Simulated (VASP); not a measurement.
# Al12O in VASP: a series of runs

Al12O is run at these levels: PBE; tasks: single point, relaxation of the atoms.

Program: VASP 6.6.1. These are calculated values, not measurements. Logs are shortened: lines on timing, memory, paths and dates and some standing lists are left out, and cuts for length are marked.

**1. The cell of the first run**

The cell holds a slab with vacuum, 13 atoms: a = 5.714 Å, b = 5.714 Å, c = 20.101 Å, α = 90.00°, β = 90.00°, γ = 120.00°.

**2. Single point, PBE**

Contents of INCAR:

```
PREC = Accurate ; ENCUT = 520
EDIFF = 1E-6 ; ISMEAR = 0
SIGMA = 0.1 ; LREAL = F
LASPH = T ; NELM = 100
ALGO = Normal ; ISIF = 2
LWAVE = F ; LCHARG = F
LDIPOL = T ; IDIPOL = 3
DIPOL = 0.5 0.5 0.326 ; GGA = PE
NBANDS = 33
```

Contents of KPOINTS:

```
regular mesh
0
Gamma
  6 6 1
```

Contents of POSCAR:

```
Al12O
1.0
    5.7135165837      0.0000000000      0.0000000000
   -2.8567582918      4.9480505064      0.0000000000
    0.0000000000      0.0000000000     20.1013782092
Al O
12 1
Direct
    0.3333333333      0.1666666667      0.1989913308
    0.3333333333      0.6666666667      0.1989913308
    0.8333333333      0.1666666667      0.1989913308
    0.8333333333      0.6666666667      0.1989913308
    0.1666666667      0.3333333333      0.3134471539
    0.1666666667      0.8333333333      0.3134471539
    0.6666666667      0.3333333333      0.3134471539
    0.6666666667      0.8333333333      0.3134471539
    0.0000000000      0.0000000000      0.4278999241
    0.0000000000      0.5000000000      0.4278999241
    0.5000000000      0.0000000000      0.4278999241
    0.5000000000      0.5000000000      0.4278999241
    0.3333333333      0.1666666667      0.4702748915
```

Potentials or basis: VASP PAW PBE potentials, release 64 (Al, O).

Run with:

```sh
$ cat potpaw_PBE.64/Al/POTCAR potpaw_PBE.64/O/POTCAR > POTCAR
$ mpirun -np 1 vasp_std > vasp.out
```

OUTCAR:

```text
PREC = Accurate
   ENCUT = 520
   EDIFF = 1E-6
   ISMEAR = 0
   LREAL = F
   LASPH = T
   NELM = 100
   ISIF = 2
   GGA = PE

 ion  position               nearest neighbor table
   1  0.333  0.167  0.199-   5 2.83   6 2.83   7 2.83   2 2.86   2 2.86   3 2.86   3 2.86   4 2.86
                             4 2.86
   2  0.333  0.667  0.199-   6 2.83   5 2.83   8 2.83   1 2.86   1 2.86   4 2.86   4 2.86   3 2.86
                             3 2.86
   3  0.833  0.167  0.199-   7 2.83   8 2.83   5 2.83   4 2.86   4 2.86   1 2.86   1 2.86   2 2.86
                             2 2.86
   4  0.833  0.667  0.199-   8 2.83   7 2.83   6 2.83   3 2.86   3 2.86   2 2.86   2 2.86   1 2.86
                             1 2.86
   5  0.167  0.333  0.313-   9 2.83  12 2.83  10 2.83   1 2.83   2 2.83   3 2.83   6 2.86   6 2.86
                             7 2.86   7 2.86   8 2.86   8 2.86
   6  0.167  0.833  0.313-  10 2.83  11 2.83   9 2.83   2 2.83   1 2.83   4 2.83   5 2.86   5 2.86
                             8 2.86   8 2.86   7 2.86   7 2.86
   7  0.667  0.333  0.313-  11 2.83  10 2.83  12 2.83   3 2.83   4 2.83   1 2.83   8 2.86   8 2.86
                             5 2.86   5 2.86   6 2.86   6 2.86
   8  0.667  0.833  0.313-  12 2.83   9 2.83  11 2.83   4 2.83   3 2.83   2 2.83   7 2.86   7 2.86
                             6 2.86   6 2.86   5 2.86   5 2.86
   9  0.000  0.000  0.428-  13 1.86   5 2.83   8 2.83   6 2.83  10 2.86  10 2.86  11 2.86  11 2.86
                            12 2.86  12 2.86
  10  0.000  0.500  0.428-   6 2.83   7 2.83   5 2.83   9 2.86   9 2.86  12 2.86  12 2.86  11 2.86
                            11 2.86
  11  0.500  0.000  0.428-  13 1.86   7 2.83   6 2.83   8 2.83  12 2.86  12 2.86   9 2.86   9 2.86
                            10 2.86  10 2.86
  12  0.500  0.500  0.428-  13 1.86   8 2.83   5 2.83   7 2.83  11 2.86  11 2.86  10 2.86  10 2.86
                             9 2.86   9 2.86
  13  0.333  0.167  0.470-  12 1.86   9 1.86  11 1.86

  LATTYP: Found a hexagonal cell.
 ALAT       =     5.7135165837
 C/A-ratio  =     3.5182147308

  Lattice vectors:

 A1 = (   5.7135165837,   0.0000000000,   0.0000000000)
 A2 = (  -2.8567582918,   4.9480505064,   0.0000000000)
 A3 = (   0.0000000000,   0.0000000000,  20.1013782092)

Analysis of symmetry for initial positions (statically):
=====================================================================
 Subroutine PRICEL returns:
 Original cell was already a primitive cell.

 Routine SETGRP: Setting up the symmetry group for a
 hexagonal supercell.

 Subroutine GETGRP returns: Found  6 space group operations
 (whereof  2 operations were pure point group operations)
 out of a pool of 24 trial point group operations.

The static configuration has the point symmetry C_1h.
 The point group associated with its full space group is C_3v.

Analysis of symmetry for dynamics (positions and initial velocities):
=====================================================================
 Subroutine PRICEL returns:
 Original cell was already a primitive cell.

 Routine SETGRP: Setting up the symmetry group for a
 hexagonal supercell.

 Subroutine GETGRP returns: Found  6 space group operations
 (whereof  2 operations were pure point group operations)
 out of a pool of 24 trial point group operations.

The dynamic configuration has the point symmetry C_1h.
 The point group associated with its full space group is C_3v.

 Subroutine INISYM returns: Found  6 space group operations
 (whereof  2 operations are pure point group operations),
 and found     1 'primitive' translations

----------------------------------------------------------------------------------------

                                     Primitive cell

  volume of cell :     568.2814

  direct lattice vectors                    reciprocal lattice vectors
     5.713516584  0.000000000  0.000000000     0.175023558  0.101049898  0.000000000
    -2.856758292  4.948050506  0.000000000     0.000000000  0.202099796  0.000000000
     0.000000000  0.000000000 20.101378209     0.000000000  0.000000000  0.049747833

  length of vectors
     5.713516584  5.713516584 20.101378209     0.202099796  0.202099796  0.049747833

  position of ions in fractional coordinates (direct lattice)
     0.333333333  0.166666667  0.198991331
     0.333333333  0.666666667  0.198991331
     0.833333333  0.166666667  0.198991331
     0.833333333  0.666666667  0.198991331
[... 46 lines left out ...]

 Subroutine IBZKPT returns following result:
 ===========================================

 Found      7 irreducible k-points:

 Following reciprocal coordinates:
            Coordinates               Weight
  0.000000  0.000000  0.000000      1.000000
  0.166667  0.000000  0.000000      6.000000
  0.333333  0.000000  0.000000      6.000000
  0.500000  0.000000  0.000000      3.000000
  0.166667  0.166667  0.000000      6.000000
  0.333333  0.166667  0.000000     12.000000
  0.333333  0.333333  0.000000      2.000000
   k-points           NKPTS =      7   k-points in BZ     NKDIM =      7   number of bands    NBANDS=     33
   number of dos      NEDOS =    301   number of ions     NIONS =     13
   total plane-waves  NPLWV = 264600
   dimension x,y,z NGX =    42 NGY =   42 NGZ =  150
   dimension x,y,z NGXF=    84 NGYF=   84 NGZF=  300
   ions per type =              12   1
   NGX,Y,Z   is equivalent  to a cutoff of  12.22, 12.22, 12.41 a.u.
   NGXF,Y,Z  is equivalent  to a cutoff of  24.44, 24.44, 24.81 a.u.
 SYSTEM =  unknown system
   PREC   = accura    normal or accurate (medium, high low for compatibility)
   ISTART =      0    job   : 0-new  1-cont  2-samecut
   ICHARG =      2    charge: 1-file 2-atom 10-const
   ISPIN  =      1    spin polarized calculation?
   LNONCOLLINEAR =      F non collinear calculations
   LSORBIT =      F    spin-orbit coupling
   LASPH  =      T    aspherical Exc in radial PAW
   ENCUT  =  520.0 eV  38.22 Ry    6.18 a.u.  10.62 10.62 37.38*2*pi/ulx,y,z
   NELM   =    100;   NELMIN=  2; NELMDL= -5     # of ELM steps
   EDIFF  = 0.1E-05   stopping-criterion for ELM
   LREAL  =      F    real-space projection
   EDIFFG = 0.1E-04   stopping-criterion for IOM
   NSW    =      0    number of steps for IOM
   IBRION =     -1    ionic relax: 0-MD 1-quasi-New 2-CG
   NFREE  =      0    steps in history (QN), initial steepest desc. (CG)
   ISIF   =      2    stress and relaxation
   ISYM   =      2    0-nonsym 1-usesym 2-fastsym
   POTIM  = 0.5000    time-step for ionic-motion
   TEBEG  =    0.0;   TEEND  =   0.0 temperature during run
   PSTRESS=    0.0 pullay stress
   NELECT =      42.0000    total number of electrons
   NUPDOWN=      -1.0000    fix difference up-down
   EMIN   =  10.00;   EMAX   =-10.00  energy-range for DOS
   EFERMI =   0.00;   METHOD = LEGACY
   ISMEAR =     0;   SIGMA  =   0.10  broadening in eV -4-tet -1-fermi 0-gaus
   EFERMI_NEDOS =   21; number of points for ismear=-14 and -15
   IALGO  =     38    algorithm
   IMIX   =      4    mixing-type and parameters
     AMIX     =   0.40;   BMIX     =  1.00
     AMIX_MAG =   1.60;   BMIX_MAG =  1.00
  volume/ion in A,a.u.               =      43.71       295.00
  Fermi-wavevector in a.u.,A,eV,Ry     =   0.687021  1.298282  6.421924  0.471998
  Thomas-Fermi vector in A             =   1.767417
   LORBIT       =      0    0 simple, 1 ext, 2 COOP (PROOUT), +10 PAW based schemes
   GGA     = PE    functional components
   LHFCALC =     F    Hartree Fock is set to
   AEXX    =    0.0000 exact exchange contribution
   IVDW    =     0    specifies the selected vdW correction
   LEPSILON=     F    determine dielectric tensor
   LRPA    =     F    only Hartree local field effects (RPA)
 non-spin polarized calculation
 Gauss-broadening in eV      SIGMA  =   0.10
  energy-cutoff  :      520.00
  volume of cell :      568.28
 maximum number of plane-waves:     15351
   NGX = 21   NGY = 21   NGZ = 75

 dipolmoment           0.000000      0.000000     -0.172370 electrons x Angstroem

 number of electron      42.0000005 magnetization

 dipolmoment           0.000000      0.000000      0.015778 electrons x Angstroem

 Free energy of the ion-electron system (eV)
  ---------------------------------------------------
  ext. energy  EPLUGINS =         0.00000000
  ---------------------------------------------------
  free energy    TOTEN  =       -51.34922277 eV

  energy without entropy =      -51.31112863  energy(sigma->0) =      -51.33017570

 E-fermi :   0.3748     XC(G=0):  -4.4914

 val. band max:        0.3507900603   @ k =   0.3333   0.1667   0.0000
 cond. band min:       0.4254957451   @ k =   0.1667   0.0000   0.0000
 fundamental gap:      0.0747056849
 Fermi energy:         0.3747947483

 k-point     1 :       0.0000    0.0000    0.0000
  band No.  band energies     occupation
      1     -19.8469      2.00000
      2     -10.2008      2.00000
      3      -8.3436      2.00000
      4      -6.5545      2.00000
      5      -6.5545      2.00000
      6      -5.5687      2.00000
[... 241 lines left out ...]
     32       3.6789      0.00000
     33       3.8571      0.00000

------------------------ aborting loop because EDIFF is reached ----------------------------------------

 vacuum level on the upper side and lower side of the slab       (xc-potential included)        -0.009        -0.099

  FORCE on cell =-STRESS in cart. coord.  units (eV):
  Direction    XX          YY          ZZ          XY          YZ          ZX
  --------------------------------------------------------------------------------------
  -------------------------------------------------------------------------------------
  Total       -2.7049369     -2.7049369      0.6110754     -0.0000000      0.0000000     -0.0000000
  in kB       -7.6261311     -7.6261311      1.7228279     -0.0000000      0.0000000     -0.0000000
  external PRESSURE =      -4.5098114 kB  Pullay stress =       0.0000000 kB

 VOLUME and BASIS-vectors are now :
 -----------------------------------------------------------------------------
  energy-cutoff  :      520.00
  volume of cell :      568.28
      direct lattice vectors                 reciprocal lattice vectors
     5.713516584  0.000000000  0.000000000     0.175023558  0.101049898  0.000000000
    -2.856758292  4.948050506  0.000000000     0.000000000  0.202099796  0.000000000
     0.000000000  0.000000000 20.101378209     0.000000000  0.000000000  0.049747833

 POSITION                                       TOTAL-FORCE (eV/Angst)
 -----------------------------------------------------------------------------------
      1.42838      0.82468      4.00000         0.000000      0.000000     -0.001389
     -0.00000      3.29870      4.00000        -0.008750     -0.005052     -0.079900
      4.28514      0.82468      4.00000         0.000000      0.010104     -0.079900
      2.85676      3.29870      4.00000         0.008750     -0.005052     -0.079900
      0.00000      1.64935      6.30072        -0.036859      0.021281      0.073549
     -1.42838      4.12338      6.30072        -0.000000     -0.042561      0.073549
      2.85676      1.64935      6.30072         0.036859      0.021281      0.073549
      1.42838      4.12338      6.30072         0.000000      0.000000     -0.015056
      0.00000      0.00000      8.60138        -0.376881     -0.217592      0.145118
     -1.42838      2.47403      8.60138         0.000000      0.000000     -0.411246
      2.85676      0.00000      8.60138         0.376881     -0.217592      0.145118
      1.42838      2.47403      8.60138         0.000000      0.435185      0.145118
      1.42838      0.82468      9.45317         0.000000      0.000000      0.011393
 -----------------------------------------------------------------------------------
    total drift:                               -0.000000      0.000000      0.000073

  FREE ENERGIE OF THE ION-ELECTRON SYSTEM (eV)
  ---------------------------------------------------
  free  energy   TOTEN  =       -51.3492227669 eV

  energy  without entropy=      -51.3111286339  energy(sigma->0) =      -51.33017570

 vacuum level on the upper side and lower side of the slab         4.342         4.242
```

Wall time 6.3 min (1 thread of Intel Xeon 6975P-C (Granite Rapids), shared host); peak memory 0.59 GiB.

What came out:

```
Free energy            : -51.3492 eV
Largest force          : 0.459 eV/Å
Band gap on the k mesh : zero (bands 21 and 22 overlap by 0.54 eV)
```

Forces in eV/Å, atoms in the order of the input:
```
Al   0.000  0.000 -0.001
Al  -0.009 -0.005 -0.080
Al   0.000  0.010 -0.080
Al   0.009 -0.005 -0.080
Al  -0.037  0.021  0.074
Al   0.000 -0.043  0.074
Al   0.037  0.021  0.074
Al   0.000  0.000 -0.015
Al  -0.377 -0.218  0.145
Al   0.000  0.000 -0.411
Al   0.377 -0.218  0.145
Al   0.000  0.435  0.145
O    0.000  0.000  0.011
```

Levels at points of the mesh, in eV from the Fermi level:
| k point | band 17 | band 18 | band 19 | band 20 | band 21 | band 22 | band 23 | band 24 | band 25 | band 26 |
| --- | --- | --- | --- | --- | --- | --- | --- | --- | --- | --- |
| (0.00, 0.00, 0.00) | -2.81 | -2.52 | -2.52 | -1.59 | -0.40 | -0.40 | -0.27 | 0.81 | 0.84 | 0.84 |
| (0.50, 0.00, 0.00) | -1.42 | -1.00 | -0.55 | -0.35 | -0.32 | 0.23 | 0.82 | 1.28 | 1.40 | 1.52 |

**3. Relaxation of the atoms, PBE**

Contents of INCAR:

```
SYSTEM = Al12O
  ALGO = Normal
  DIPOL = 0.5 0.5 0.325
  EDIFF = 1E-7
  EDIFFG = -0.025
  ENCUT = 520
  GGA = PE
  GGA_COMPAT = .FALSE.
  IBRION = 2
  IDIPOL = 3
  ISIF = 2
  ISMEAR = 0
  LASPH = .TRUE.
  LCHARG = .FALSE.
  LDIPOL = .TRUE.
  LREAL = .FALSE.
  LWAVE = .FALSE.
  NELM = 120
  NELMDL = -8
  NELMIN = 4
  NSW = 36
  PREC = Accurate
  SIGMA = 0.1
```

Contents of KPOINTS:

```
k-points
0
G
  6 6 1
  0 0 0
```

Contents of POSCAR:

```
Al12O
1.0
    5.7135165838      0.0000000000      0.0000000000
   -2.8567582919      4.9480505065      0.0000000000
    0.0000000000      0.0000000000     20.1013781936
Al O
12 1
Selective dynamics
Direct
    0.3333333333      0.1666666667      0.1989913309  F F F
    0.3333333333      0.6666666667      0.1989913309  F F F
    0.8333333333      0.1666666667      0.1989913309  F F F
    0.8333333333      0.6666666667      0.1989913309  F F F
    0.1666666667      0.3333333333      0.3134471578  F F F
    0.1666666667      0.8333333333      0.3134471578  F F F
    0.6666666667      0.3333333333      0.3134471578  F F F
    0.6666666667      0.8333333333      0.3134471578  F F F
    0.0000000000      0.0000000000      0.4278999236  F F F
    0.0000000000      0.5000000000      0.4278999236  F F F
    0.5000000000      0.0000000000      0.4278999236  F F F
    0.5000000000      0.5000000000      0.4278999236  F F F
    0.3333333333      0.1666666667      0.4602469775  F F T
```

Potentials or basis: VASP PAW PBE potentials, release 64 (Al, O).

Run with:

```sh
$ cat potpaw_PBE.64/Al/POTCAR potpaw_PBE.64/O/POTCAR > POTCAR
$ mpirun -np 1 vasp_std > vasp.out
```

Wall time 13 min (1 thread of Intel Xeon Platinum 8488C (Sapphire Rapids), shared host); peak memory 0.64 GiB.

It converged, with:

```yaml
Free_energy: -51.3492 eV
Energy_gained_by_relaxing: 15.3 meV/atom
Ionic_steps: 4
Band_gap_on_the_k_mesh: zero (bands 21 and 22 overlap by 0.54 eV)
```

The path:
```
step  energy change (eV)  largest force on free atoms (eV/Å)  pressure (GPa)
   1              0.0000                              1.9367            0.22
   2             -0.1409                              1.0675           -0.10
   3             -0.1992                              0.0358           -0.44
   4             -0.1993                              0.0028           -0.45
```

Final structure:
```cif
data_structure
_symmetry_space_group_name_H-M 'P 1'
_symmetry_Int_Tables_number 1
_cell_length_a 5.7135
_cell_length_b 5.7135
_cell_length_c 20.1014
_cell_angle_alpha 90.000
_cell_angle_beta 90.000
_cell_angle_gamma 120.000
_cell_volume 568.28
loop_
_atom_site_label
_atom_site_type_symbol
_atom_site_fract_x
_atom_site_fract_y
_atom_site_fract_z
_atom_site_occupancy
Al1 Al 0.33333 0.16667 0.19899 1
Al2 Al 0.33333 0.66667 0.19899 1
Al3 Al 0.83333 0.16667 0.19899 1
Al4 Al 0.83333 0.66667 0.19899 1
Al5 Al 0.16667 0.33333 0.31345 1
Al6 Al 0.16667 0.83333 0.31345 1
Al7 Al 0.66667 0.33333 0.31345 1
Al8 Al 0.66667 0.83333 0.31345 1
Al9 Al 0.00000 0.00000 0.42790 1
Al10 Al 0.00000 0.50000 0.42790 1
Al11 Al 0.50000 0.00000 0.42790 1
Al12 Al 0.50000 0.50000 0.42790 1
O1 O 0.33333 0.16667 0.47035 1
```

Levels at points of the mesh, in eV from the Fermi level:
| k point | band 17 | band 18 | band 19 | band 20 | band 21 | band 22 | band 23 | band 24 | band 25 | band 26 |
| --- | --- | --- | --- | --- | --- | --- | --- | --- | --- | --- |
| (0.00, 0.00, 0.00) | -2.81 | -2.52 | -2.52 | -1.59 | -0.40 | -0.40 | -0.27 | 0.81 | 0.84 | 0.84 |
| (0.50, 0.00, 0.00) | -1.42 | -1.00 | -0.55 | -0.35 | -0.32 | 0.23 | 0.82 | 1.28 | 1.40 | 1.52 |

The gap in the log of VASP goes by the Fermi energy; the results here count the filled bands.